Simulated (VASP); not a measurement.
# ScAl3 (Pm-3m) in VASP: single point with PBE

Aim: the single point of ScAl3 with PBE.

Program: VASP 6.6.1. These are calculated values, not measurements. Logs are shortened: lines on timing, memory, paths and dates and some standing lists are left out, and cuts for length are marked.

### Step 1. The cell of the first run

The structure is cubic, space group Pm-3m (No. 221). Conventional cell: a = 4.080 Å, b = 4.080 Å, c = 4.080 Å, α = 90.00°, β = 90.00°, γ = 90.00°. Within 3.8 Å of Al (site symmetry 4/mmm) lie 8 Al at 2.88 Å and 4 Sc at 2.88 Å. Sc (site symmetry m-3m) has 12 Al at 2.88 Å within 3.8 Å.

### Step 2. Single point, PBE

INCAR

```
SYSTEM = ScAl3
  ALGO = Normal
  EDIFF = 1E-6
  ENCUT = 500
  GGA = PE
  GGA_COMPAT = .False.
  ISIF = 2
  ISMEAR = 0
  LASPH = .True.
  LCHARG = .False.
  LREAL = .False.
  LWAVE = .False.
  NBANDS = 18
  NELM = 120
  PREC = Accurate
  SIGMA = 0.1
```

KPOINTS

```
k-points
0
Gamma
  10 10 10
  0 0 0
```

POSCAR

```
ScAl3
1.0
    4.0800000000      0.0000000000      0.0000000000
    0.0000000000      4.0800000000      0.0000000000
    0.0000000000      0.0000000000      4.0800000000
Al Sc
3 1
Direct
    0.0000000000      0.5000000000      0.5000000000
    0.5000000000      0.0000000000      0.5000000000
    0.5000000000      0.5000000000      0.0000000000
    0.0000000000      0.0000000000      0.0000000000
```

Potentials or basis: VASP PAW PBE potentials, release 64 (Al, Sc_sv).

On the command line:

```sh
> cat potpaw_PBE.64/Al/POTCAR potpaw_PBE.64/Sc_sv/POTCAR > POTCAR
> mpirun -np 1 vasp_std > vasp.out
```

OUTCAR:

```text
SYSTEM = ScAl3
   EDIFF = 1E-6
   ENCUT = 500
   GGA = PE
   ISIF = 2
   ISMEAR = 0
   LASPH = .True.
   LREAL = .False.
   NELM = 120
   PREC = Accurate

 ion  position               nearest neighbor table
   1  0.000  0.500  0.500-   2 2.88   3 2.88   4 2.88   3 2.88   4 2.88   2 2.88   4 2.88   4 2.88
                             2 2.88   3 2.88   3 2.88   2 2.88
   2  0.500  0.000  0.500-   1 2.88   3 2.88   4 2.88   3 2.88   4 2.88   1 2.88   3 2.88   3 2.88
                             1 2.88   4 2.88   4 2.88   1 2.88
   3  0.500  0.500  0.000-   1 2.88   2 2.88   4 2.88   1 2.88   2 2.88   2 2.88   4 2.88   2 2.88
                             1 2.88   4 2.88   1 2.88   4 2.88
   4  0.000  0.000  0.000-   1 2.88   2 2.88   3 2.88   1 2.88   2 2.88   1 2.88   3 2.88   1 2.88
                             2 2.88   3 2.88   2 2.88   3 2.88

  LATTYP: Found a simple cubic cell.
 ALAT       =     4.0800000000

  Lattice vectors:

 A1 = (   4.0800000000,   0.0000000000,   0.0000000000)
 A2 = (   0.0000000000,   4.0800000000,   0.0000000000)
 A3 = (   0.0000000000,   0.0000000000,   4.0800000000)

Analysis of symmetry for initial positions (statically):
=====================================================================
 Subroutine PRICEL returns:
 Original cell was already a primitive cell.

 Routine SETGRP: Setting up the symmetry group for a
 simple cubic supercell.

 Subroutine GETGRP returns: Found 48 space group operations
 (whereof 48 operations were pure point group operations)
 out of a pool of 48 trial point group operations.

The static configuration has the point symmetry O_h .

Analysis of symmetry for dynamics (positions and initial velocities):
=====================================================================
 Subroutine PRICEL returns:
 Original cell was already a primitive cell.

 Routine SETGRP: Setting up the symmetry group for a
 simple cubic supercell.

 Subroutine GETGRP returns: Found 48 space group operations
 (whereof 48 operations were pure point group operations)
 out of a pool of 48 trial point group operations.

The dynamic configuration has the point symmetry O_h .

 Subroutine INISYM returns: Found 48 space group operations
 (whereof 48 operations are pure point group operations),
 and found     1 'primitive' translations

----------------------------------------------------------------------------------------

                                     Primitive cell

  volume of cell :      67.9173

  direct lattice vectors                    reciprocal lattice vectors
     4.080000000  0.000000000  0.000000000     0.245098039  0.000000000  0.000000000
     0.000000000  4.080000000  0.000000000     0.000000000  0.245098039  0.000000000
     0.000000000  0.000000000  4.080000000     0.000000000  0.000000000  0.245098039

  length of vectors
     4.080000000  4.080000000  4.080000000     0.245098039  0.245098039  0.245098039

  position of ions in fractional coordinates (direct lattice)
     0.000000000  0.500000000  0.500000000
     0.500000000  0.000000000  0.500000000
     0.500000000  0.500000000  0.000000000
     0.000000000  0.000000000  0.000000000

  ion indices of the primitive-cell ions
   primitive index   ion index
                 1           1
                 2           2
                 3           3
                 4           4

----------------------------------------------------------------------------------------

 KPOINTS: k-points

Automatic generation of k-mesh.
 Grid dimensions read from file:
 generate k-points for:   10   10   10

 Generating k-lattice:

  Cartesian coordinates                     Fractional coordinates (reciprocal lattice)
     0.024509804  0.000000000  0.000000000     0.100000000  0.000000000  0.000000000
     0.000000000  0.024509804  0.000000000     0.000000000  0.100000000  0.000000000
     0.000000000  0.000000000  0.024509804     0.000000000  0.000000000  0.100000000

  Length of vectors
     0.024509804  0.024509804  0.024509804

  Shift w.r.t. Gamma in fractional coordinates (k-lattice)
     0.000000000  0.000000000  0.000000000

 Subroutine IBZKPT returns following result:
 ===========================================

 Found     56 irreducible k-points:

 Following reciprocal coordinates:
            Coordinates               Weight
  0.000000  0.000000  0.000000      1.000000
  0.100000  0.000000  0.000000      6.000000
  0.200000  0.000000  0.000000      6.000000
  0.300000  0.000000  0.000000      6.000000
  0.400000  0.000000  0.000000      6.000000
  0.500000  0.000000  0.000000      3.000000
[... 16 lines left out ...]
  0.200000  0.100000  0.100000     24.000000
  0.300000  0.100000  0.100000     24.000000
 [... further k-points ...]
   k-points           NKPTS =     56   k-points in BZ     NKDIM =     56   number of bands    NBANDS=     18
   number of dos      NEDOS =    301   number of ions     NIONS =      4
   total plane-waves  NPLWV =  27000
   dimension x,y,z NGX =    30 NGY =   30 NGZ =   30
   dimension x,y,z NGXF=    60 NGYF=   60 NGZF=   60
   ions per type =               3   1
   NGX,Y,Z   is equivalent  to a cutoff of  12.22, 12.22, 12.22 a.u.
   NGXF,Y,Z  is equivalent  to a cutoff of  24.45, 24.45, 24.45 a.u.
 SYSTEM =  ScAl3
   PREC   = accura    normal or accurate (medium, high low for compatibility)
   ISTART =      0    job   : 0-new  1-cont  2-samecut
   ICHARG =      2    charge: 1-file 2-atom 10-const
   ISPIN  =      1    spin polarized calculation?
   LNONCOLLINEAR =      F non collinear calculations
   LSORBIT =      F    spin-orbit coupling
   LASPH  =      T    aspherical Exc in radial PAW
   ENCUT  =  500.0 eV  36.75 Ry    6.06 a.u.   7.44  7.44  7.44*2*pi/ulx,y,z
   NELM   =    120;   NELMIN=  2; NELMDL= -5     # of ELM steps
   EDIFF  = 0.1E-05   stopping-criterion for ELM
   LREAL  =      F    real-space projection
   EDIFFG = 0.1E-04   stopping-criterion for IOM
   NSW    =      0    number of steps for IOM
   IBRION =     -1    ionic relax: 0-MD 1-quasi-New 2-CG
   NFREE  =      0    steps in history (QN), initial steepest desc. (CG)
   ISIF   =      2    stress and relaxation
   ISYM   =      2    0-nonsym 1-usesym 2-fastsym
   POTIM  = 0.5000    time-step for ionic-motion
   TEBEG  =    0.0;   TEEND  =   0.0 temperature during run
   PSTRESS=    0.0 pullay stress
   NELECT =      20.0000    total number of electrons
   NUPDOWN=      -1.0000    fix difference up-down
   EMIN   =  10.00;   EMAX   =-10.00  energy-range for DOS
   EFERMI =   0.00;   METHOD = LEGACY
   ISMEAR =     0;   SIGMA  =   0.10  broadening in eV -4-tet -1-fermi 0-gaus
   EFERMI_NEDOS =   21; number of points for ismear=-14 and -15
   IALGO  =     38    algorithm
   IMIX   =      4    mixing-type and parameters
     AMIX     =   0.40;   BMIX     =  1.00
     AMIX_MAG =   1.60;   BMIX_MAG =  1.00
  volume/ion in A,a.u.               =      16.98       114.58
  Fermi-wavevector in a.u.,A,eV,Ry     =   1.089159  2.058212 16.140150  1.186268
  Thomas-Fermi vector in A             =   2.225356
   LORBIT       =      0    0 simple, 1 ext, 2 COOP (PROOUT), +10 PAW based schemes
   GGA     = PE    functional components
   LHFCALC =     F    Hartree Fock is set to
   AEXX    =    0.0000 exact exchange contribution
   IVDW    =     0    specifies the selected vdW correction
   LEPSILON=     F    determine dielectric tensor
   LRPA    =     F    only Hartree local field effects (RPA)
 non-spin polarized calculation
 Gauss-broadening in eV      SIGMA  =   0.10
  energy-cutoff  :      500.00
  volume of cell :       67.92
 maximum number of plane-waves:      1751
 NGX is ok and might be reduce to    30

 number of electron      19.9999996 magnetization

 Free energy of the ion-electron system (eV)
  ---------------------------------------------------
  ext. energy  EPLUGINS =         0.00000000
  ---------------------------------------------------
  free energy    TOTEN  =       -19.29345861 eV

  energy without entropy =      -19.28769766  energy(sigma->0) =      -19.29057813

 E-fermi :   7.3428     XC(G=0): -10.4389

 val. band max:        7.2965963540   @ k =   0.5000   0.1000   0.1000
 cond. band min:       7.3535576850   @ k =   0.3000   0.0000   0.0000
 fundamental gap:      0.0569613310
 Fermi energy:         7.3427644153

 k-point     1 :       0.0000    0.0000    0.0000
  band No.  band energies     occupation
      1     -41.6244      2.00000
      2     -20.3299      2.00000
      3     -20.3299      2.00000
      4     -20.3299      2.00000
      5      -2.7365      2.00000
      6       4.6988      2.00000
[... 10 lines left out ...]
     17      12.6511      0.00000
     18      12.6511      0.00000

 k-point     2 :       0.1000    0.0000    0.0000
  band No.  band energies     occupation
      1     -41.6243      2.00000
      2     -20.3331      2.00000
      3     -20.3296      2.00000
      4     -20.3296      2.00000
      5      -2.6439      2.00000
      6       3.9193      2.00000
[... 10 lines left out ...]
     17      12.7247      0.00000
     18      12.7247      0.00000

 k-point     3 :       0.2000    0.0000    0.0000
  band No.  band energies     occupation
      1     -41.6239      2.00000
      2     -20.3414      2.00000
      3     -20.3290      2.00000
      4     -20.3290      2.00000
      5      -2.3688      2.00000
      6       2.7607      2.00000
[... 10 lines left out ...]
     17      12.5868      0.00000
     18      12.6998      0.00000

 k-point     4 :       0.3000    0.0000    0.0000
  band No.  band energies     occupation
      1     -41.6235      2.00000
      2     -20.3517      2.00000
      3     -20.3282      2.00000
      4     -20.3282      2.00000
      5      -1.9212      2.00000
      6       1.6191      2.00000
[... 375 lines left out ...]
      4     -20.3323      2.00000
      5      -2.4602      2.00000
      6       3.9052      2.00000
[... 10 lines left out ...]
     17      12.8804      0.00000
     18      12.9530      0.00000

 k-point    23 :       0.2000    0.1000    0.1000
  band No.  band energies     occupation
      1     -41.6237      2.00000
      2     -20.3408      2.00000
      3     -20.3320      2.00000
      4     -20.3316      2.00000
      5      -2.1885      2.00000
      6       2.8924      2.00000
[... 10 lines left out ...]
     17      12.3617      0.00000
     18      12.7458      0.00000

 k-point    24 :       0.3000    0.1000    0.1000
  band No.  band energies     occupation
      1     -41.6233      2.00000
      2     -20.3509      2.00000
      3     -20.3311      2.00000
      4     -20.3308      2.00000
      5      -1.7469      2.00000
      6       1.7728      2.00000
[... 10 lines left out ...]
     17      12.1703      0.00000
     18      12.9549      0.00000

 [... further k-points ...]

------------------------ aborting loop because EDIFF is reached ----------------------------------------

  FORCE on cell =-STRESS in cart. coord.  units (eV):
  Direction    XX          YY          ZZ          XY          YZ          ZX
  --------------------------------------------------------------------------------------
  -------------------------------------------------------------------------------------
  Total        0.7093344      0.7093344      0.7093344      0.0000000      0.0000000     -0.0000000
  in kB       16.7332805     16.7332805     16.7332805      0.0000000      0.0000000     -0.0000000
  external PRESSURE =      16.7332805 kB  Pullay stress =       0.0000000 kB

 VOLUME and BASIS-vectors are now :
 -----------------------------------------------------------------------------
  energy-cutoff  :      500.00
  volume of cell :       67.92
      direct lattice vectors                 reciprocal lattice vectors
     4.080000000  0.000000000  0.000000000     0.245098039  0.000000000  0.000000000
     0.000000000  4.080000000  0.000000000     0.000000000  0.245098039  0.000000000
     0.000000000  0.000000000  4.080000000     0.000000000  0.000000000  0.245098039

 POSITION                                       TOTAL-FORCE (eV/Angst)
 -----------------------------------------------------------------------------------
      0.00000      2.04000      2.04000         0.000000      0.000000      0.000000
      2.04000      0.00000      2.04000         0.000000      0.000000      0.000000
      2.04000      2.04000      0.00000         0.000000      0.000000      0.000000
      0.00000      0.00000      0.00000         0.000000      0.000000      0.000000
 -----------------------------------------------------------------------------------
    total drift:                                0.000000     -0.000000      0.000000

  FREE ENERGIE OF THE ION-ELECTRON SYSTEM (eV)
  ---------------------------------------------------
  free  energy   TOTEN  =       -19.2934586098 eV

  energy  without entropy=      -19.2876976599  energy(sigma->0) =      -19.29057813
```

Wall time 93 s (1 thread of Intel Xeon (Emerald Rapids), shared host); peak memory 0.2 GiB.

What came out:

| Item | Value |
| --- | --- |
| Free energy | -19.2935 eV |
| Pressure | 1.7 GPa |
| Band gap on the k mesh | zero (bands 10 and 11 overlap by 3.86 eV) |

The gap in the log of VASP goes by the Fermi energy; the results here count the filled bands.